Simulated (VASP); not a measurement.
# Fe (Fd-3m) in VASP: further runs

Fe is run at these levels: PBE; tasks: single point.

Everything below comes from runs of VASP 6.6.1. Logs are shortened: lines on timing, memory, paths and dates and some standing lists are left out, and cuts for length are marked.

**1. The cell of the first run**

Symmetry: Fd-3m, No. 227, cubic system. Conventional cell: a = 4.969 Å, b = 4.969 Å, c = 4.969 Å, α = 90.00°, β = 90.00°, γ = 90.00°. Fe (site symmetry -43m) has 4 Fe at 2.15 Å within 2.8 Å.

This isn't the form of Fe at room conditions, which is bcc.

**2. Single point, PBE**

The input, INCAR:

```
SYSTEM = Fe
  PREC = Accurate
  ENCUT = 520
  EDIFF = 1E-6
  ISMEAR = -1
  SIGMA = 0.06122561905347299
  LREAL = .FALSE.
  LASPH = .TRUE.
  NELM = 80
  ALGO = Normal
  ISIF = 2
  LWAVE = .FALSE.
  LCHARG = .TRUE.
  GGA = PE
  LELF = .TRUE.
  LVHAR = .TRUE.
  NBANDS = 15
```

The input, KPOINTS:

```
regular mesh
0
G
  38 38 38
  0 0 0
```

The input, POSCAR:

```
Fe
1.0
    0.0000000000      2.4844946835      2.4844946835
    2.4844946835      0.0000000000      2.4844946835
    2.4844946835      2.4844946835      0.0000000000
Fe
2
Direct
    0.0000000000      0.0000000000      0.0000000000
    0.2500000000      0.2500000000      0.2500000000
```

Potentials or basis: VASP PAW PBE potentials, release 64 (Fe).

The run is started by

```console
$ cat potpaw_PBE.64/Fe/POTCAR > POTCAR
$ mpirun -np 1 vasp_std > vasp.out
```

OUTCAR:

```text
SYSTEM = Fe
   PREC = Accurate
   ENCUT = 520
   EDIFF = 1E-6
   ISMEAR = -1
   LREAL = .FALSE.
   LASPH = .TRUE.
   NELM = 80
   ISIF = 2
   GGA = PE

 ion  position               nearest neighbor table
   1  0.000  0.000  0.000-   2 2.15   2 2.15   2 2.15   2 2.15
   2  0.250  0.250  0.250-   1 2.15   1 2.15   1 2.15   1 2.15

  LATTYP: Found a face centered cubic cell.
 ALAT       =     4.9689893670

  Lattice vectors:

 A1 = (   0.0000000000,   2.4844946835,   2.4844946835)
 A2 = (   2.4844946835,   0.0000000000,   2.4844946835)
 A3 = (   2.4844946835,   2.4844946835,   0.0000000000)

Analysis of symmetry for initial positions (statically):
=====================================================================
 Subroutine PRICEL returns:
 Original cell was already a primitive cell.

 Routine SETGRP: Setting up the symmetry group for a
 face centered cubic supercell.

 Subroutine GETGRP returns: Found 48 space group operations
 (whereof 24 operations were pure point group operations)
 out of a pool of 48 trial point group operations.

The static configuration has the point symmetry T_d .
 The point group associated with its full space group is O_h .

Analysis of symmetry for dynamics (positions and initial velocities):
=====================================================================
 Subroutine PRICEL returns:
 Original cell was already a primitive cell.

 Routine SETGRP: Setting up the symmetry group for a
 face centered cubic supercell.

 Subroutine GETGRP returns: Found 48 space group operations
 (whereof 24 operations were pure point group operations)
 out of a pool of 48 trial point group operations.

The dynamic configuration has the point symmetry T_d .
 The point group associated with its full space group is O_h .

 Subroutine INISYM returns: Found 48 space group operations
 (whereof 24 operations are pure point group operations),
 and found     1 'primitive' translations

----------------------------------------------------------------------------------------

                                     Primitive cell

  volume of cell :      30.6721

  direct lattice vectors                    reciprocal lattice vectors
     0.000000000  2.484494683  2.484494683    -0.201248167  0.201248167  0.201248167
     2.484494683  0.000000000  2.484494683     0.201248167 -0.201248167  0.201248167
     2.484494683  2.484494683  0.000000000     0.201248167  0.201248167 -0.201248167

  length of vectors
     3.513606077  3.513606077  3.513606077     0.348572049  0.348572049  0.348572049

  position of ions in fractional coordinates (direct lattice)
     0.000000000  0.000000000  0.000000000
     0.250000000  0.250000000  0.250000000

  ion indices of the primitive-cell ions
   primitive index   ion index
                 1           1
                 2           2

----------------------------------------------------------------------------------------

 KPOINTS: regular mesh

Automatic generation of k-mesh.
 Grid dimensions read from file:
 generate k-points for:   38   38   38

 Generating k-lattice:

  Cartesian coordinates                     Fractional coordinates (reciprocal lattice)
    -0.005296004  0.005296004  0.005296004     0.026315789  0.000000000  0.000000000
     0.005296004 -0.005296004  0.005296004     0.000000000  0.026315789  0.000000000
     0.005296004  0.005296004 -0.005296004     0.000000000  0.000000000  0.026315789

  Length of vectors
     0.009172949  0.009172949  0.009172949

  Shift w.r.t. Gamma in fractional coordinates (k-lattice)
     0.000000000  0.000000000  0.000000000

 Subroutine IBZKPT returns following result:
 ===========================================

 Found   1440 irreducible k-points:

 Following reciprocal coordinates:
            Coordinates               Weight
  0.000000  0.000000  0.000000      1.000000
  0.026316  0.000000  0.000000      8.000000
  0.052632  0.000000  0.000000      8.000000
  0.078947  0.000000  0.000000      8.000000
  0.105263  0.000000  0.000000      8.000000
  0.131579  0.000000  0.000000      8.000000
[... 16 lines left out ...]
  0.078947  0.026316  0.000000     24.000000
  0.105263  0.026316  0.000000     24.000000
 [... further k-points ...]
   k-points           NKPTS =   1440   k-points in BZ     NKDIM =   1440   number of bands    NBANDS=     15
   number of dos      NEDOS =    301   number of ions     NIONS =      2
   total plane-waves  NPLWV =  21952
   dimension x,y,z NGX =    28 NGY =   28 NGZ =   28
   dimension x,y,z NGXF=    56 NGYF=   56 NGZF=   56
   ions per type =               2
   NGX,Y,Z   is equivalent  to a cutoff of  13.25, 13.25, 13.25 a.u.
   NGXF,Y,Z  is equivalent  to a cutoff of  26.50, 26.50, 26.50 a.u.
 SYSTEM =  Fe
   PREC   = accura    normal or accurate (medium, high low for compatibility)
   ISTART =      0    job   : 0-new  1-cont  2-samecut
   ICHARG =      2    charge: 1-file 2-atom 10-const
   ISPIN  =      1    spin polarized calculation?
   LNONCOLLINEAR =      F non collinear calculations
   LSORBIT =      F    spin-orbit coupling
   LASPH  =      T    aspherical Exc in radial PAW
   ENCUT  =  520.0 eV  38.22 Ry    6.18 a.u.   6.53  6.53  6.53*2*pi/ulx,y,z
   NELM   =     80;   NELMIN=  2; NELMDL= -5     # of ELM steps
   EDIFF  = 0.1E-05   stopping-criterion for ELM
   LREAL  =      F    real-space projection
   EDIFFG = 0.1E-04   stopping-criterion for IOM
   NSW    =      0    number of steps for IOM
   IBRION =     -1    ionic relax: 0-MD 1-quasi-New 2-CG
   NFREE  =      0    steps in history (QN), initial steepest desc. (CG)
   ISIF   =      2    stress and relaxation
   ISYM   =      2    0-nonsym 1-usesym 2-fastsym
   POTIM  = 0.5000    time-step for ionic-motion
   TEBEG  =    0.0;   TEEND  =   0.0 temperature during run
   PSTRESS=    0.0 pullay stress
   NELECT =      16.0000    total number of electrons
   NUPDOWN=      -1.0000    fix difference up-down
   EMIN   =  10.00;   EMAX   =-10.00  energy-range for DOS
   EFERMI =   0.00;   METHOD = LEGACY
   ISMEAR =    -1;   SIGMA  =   0.06  broadening in eV -4-tet -1-fermi 0-gaus
   EFERMI_NEDOS =   21; number of points for ismear=-14 and -15
   IALGO  =     38    algorithm
   IMIX   =      4    mixing-type and parameters
     AMIX     =   0.40;   BMIX     =  1.00
     AMIX_MAG =   1.60;   BMIX_MAG =  1.00
  volume/ion in A,a.u.               =      15.34       103.49
  Fermi-wavevector in a.u.,A,eV,Ry     =   1.317852  2.490380 23.629712  1.736735
  Thomas-Fermi vector in A             =   2.447864
   LORBIT       =      0    0 simple, 1 ext, 2 COOP (PROOUT), +10 PAW based schemes
   GGA     = PE    functional components
   LHFCALC =     F    Hartree Fock is set to
   AEXX    =    0.0000 exact exchange contribution
   IVDW    =     0    specifies the selected vdW correction
   LEPSILON=     F    determine dielectric tensor
   LRPA    =     F    only Hartree local field effects (RPA)
 non-spin polarized calculation
  energy-cutoff  :      520.00
  volume of cell :       30.67
 maximum number of plane-waves:       869
   NGX = 13   NGY = 13   NGZ = 13

 number of electron      15.9999988 magnetization

 Free energy of the ion-electron system (eV)
  ---------------------------------------------------
  ext. energy  EPLUGINS =         0.00000000
  ---------------------------------------------------
  free energy    TOTEN  =       -13.94966097 eV

  energy without entropy =      -13.91561610  energy(sigma->0) =      -13.93263853

 E-fermi :   3.1184     XC(G=0): -11.2183

 val. band max:        3.1182994936   @ k =   0.3421   0.1053   0.0263
 cond. band min:       3.1187749689   @ k =  -0.4737   0.1316   0.0526
 fundamental gap:      0.0004754753
 Fermi energy:         3.1184387256

 k-point     1 :       0.0000    0.0000    0.0000
  band No.  band energies     occupation
      1      -3.2578      2.00000
      2       0.5970      2.00000
      3       0.5970      2.00000
      4       0.8374      2.00000
      5       0.8374      2.00000
      6       0.8374      2.00000
      7       2.7548      1.99475
      8       2.7548      1.99475
      9       2.7548      1.99475
     10       4.2428      0.00000
     11       4.2428      0.00000
     12      16.8120      0.00000
     13      16.8120      0.00000
     14      16.8120      0.00000
     15      17.0548      0.00000

 k-point     2 :       0.0263    0.0000    0.0000
  band No.  band energies     occupation
      1      -3.2441      2.00000
      2       0.5852      2.00000
      3       0.5852      2.00000
      4       0.8381      2.00000
      5       0.8529      2.00000
      6       0.8529      2.00000
      7       2.7476      1.99532
      8       2.7536      1.99485
      9       2.7536      1.99485
     10       4.2428      0.00000
     11       4.2428      0.00000
     12      16.1836      0.00000
     13      16.5795      0.00000
     14      16.5795      0.00000
     15      17.3020      0.00000

 k-point     3 :       0.0526    0.0000    0.0000
  band No.  band energies     occupation
      1      -3.2031      2.00000
      2       0.5572      2.00000
      3       0.5572      2.00000
      4       0.8403      2.00000
      5       0.8917      2.00000
      6       0.8917      2.00000
      7       2.7264      1.99670
      8       2.7504      1.99511
      9       2.7504      1.99511
     10       4.2427      0.00000
     11       4.2427      0.00000
     12      15.3946      0.00000
     13      16.2716      0.00000
     14      16.2716      0.00000
     15      17.6762      0.00000

 k-point     4 :       0.0789    0.0000    0.0000
  band No.  band energies     occupation
      1      -3.1350      2.00000
      2       0.5239      2.00000
      3       0.5239      2.00000
      4       0.8442      2.00000
      5       0.9421      2.00000
      6       0.9421      2.00000
      7       2.6912      1.99814
      8       2.7460      1.99545
      9       2.7460      1.99545
     10       4.2424      0.00000
     11       4.2424      0.00000
     12      14.5903      0.00000
     13      15.9716      0.00000
     14      15.9716      0.00000
     15      17.6090      0.00000
[... 307 lines left out ...]
 k-point    22 :       0.0526    0.0263    0.0000
  band No.  band energies     occupation
      1      -3.2076      2.00000
      2       0.5274      2.00000
      3       0.5978      2.00000
      4       0.8411      2.00000
      5       0.8560      2.00000
      6       0.9133      2.00000
      7       2.7094      1.99749
      8       2.7592      1.99435
      9       2.7619      1.99410
     10       4.2310      0.00000
     11       4.2541      0.00000
     12      15.6282      0.00000
     13      15.9298      0.00000
     14      16.5837      0.00000
     15      17.0660      0.00000

 k-point    23 :       0.0789    0.0263    0.0000
  band No.  band energies     occupation
      1      -3.1486      2.00000
      2       0.4892      2.00000
      3       0.5758      2.00000
      4       0.8445      2.00000
      5       0.8958      2.00000
      6       0.9638      2.00000
      7       2.6755      1.99856
      8       2.7534      1.99486
      9       2.7636      1.99394
     10       4.2250      0.00000
     11       4.2591      0.00000
     12      14.8479      0.00000
     13      15.6219      0.00000
     14      16.3418      0.00000
     15      17.3784      0.00000

 k-point    24 :       0.1053    0.0263    0.0000
  band No.  band energies     occupation
      1      -3.0628      2.00000
      2       0.4528      2.00000
      3       0.5486      2.00000
      4       0.8496      2.00000
      5       0.9460      2.00000
      6       1.0188      2.00000
      7       2.6314      1.99930
      8       2.7441      1.99559
      9       2.7649      1.99380
     10       4.2188      0.00000
     11       4.2633      0.00000
     12      14.0519      0.00000
     13      15.3290      0.00000
     14      16.0782      0.00000
     15      17.6159      0.00000

 [... further k-points ...]

------------------------ aborting loop because EDIFF is reached ----------------------------------------

  FORCE on cell =-STRESS in cart. coord.  units (eV):
  Direction    XX          YY          ZZ          XY          YZ          ZX
  --------------------------------------------------------------------------------------
  -------------------------------------------------------------------------------------
  Total       -1.6968430     -1.6968430     -1.6968430      0.0000000     -0.0000000     -0.0000000
  in kB      -88.6355668    -88.6355668    -88.6355668      0.0000000     -0.0000000     -0.0000000
  external PRESSURE =     -88.6355668 kB  Pullay stress =       0.0000000 kB

 VOLUME and BASIS-vectors are now :
 -----------------------------------------------------------------------------
  energy-cutoff  :      520.00
  volume of cell :       30.67
      direct lattice vectors                 reciprocal lattice vectors
     0.000000000  2.484494683  2.484494683    -0.201248167  0.201248167  0.201248167
     2.484494683  0.000000000  2.484494683     0.201248167 -0.201248167  0.201248167
     2.484494683  2.484494683  0.000000000     0.201248167  0.201248167 -0.201248167

 POSITION                                       TOTAL-FORCE (eV/Angst)
 -----------------------------------------------------------------------------------
      0.00000      0.00000      0.00000        -0.000000     -0.000000      0.000000
      1.24225      1.24225      1.24225         0.000000      0.000000     -0.000000
 -----------------------------------------------------------------------------------
    total drift:                                0.000000      0.000000      0.000000

  FREE ENERGIE OF THE ION-ELECTRON SYSTEM (eV)
  ---------------------------------------------------
  free  energy   TOTEN  =       -13.9496609668 eV

  energy  without entropy=      -13.9156160960  energy(sigma->0) =      -13.93263853
```

Run time: 13 min. Hardware: 1 thread of Intel Xeon 8259CL, shared host; peak memory 0.66 GiB.

Results:

* Free energy: -13.9497 eV
* Pressure: -8.9 GPa
* Band gap on the k mesh: zero (bands 8 and 9 overlap by 0.70 eV)

Levels at points of the mesh, in eV from the Fermi level:
```csv
k point,band 5,band 6,band 7,band 8,band 9,band 10,band 11,band 12
"(0.00, 0.00, 0.00)",-2.28,-2.28,-0.36,-0.36,-0.36,1.12,1.12,13.69
"(0.50, 0.00, 0.00)",-2.29,-2.29,-1.02,0.15,0.15,0.90,0.90,2.29
"(0.50, 0.50, 0.00)",-1.36,-1.36,-0.67,-0.67,1.09,1.09,2.57,2.57
```

Caveat: the cell stands under tension; the run has no spin polarisation. Spin polarisation is off, so any magnetic state and its effect on volume and gap are missing.

[end of part 1 of 3]
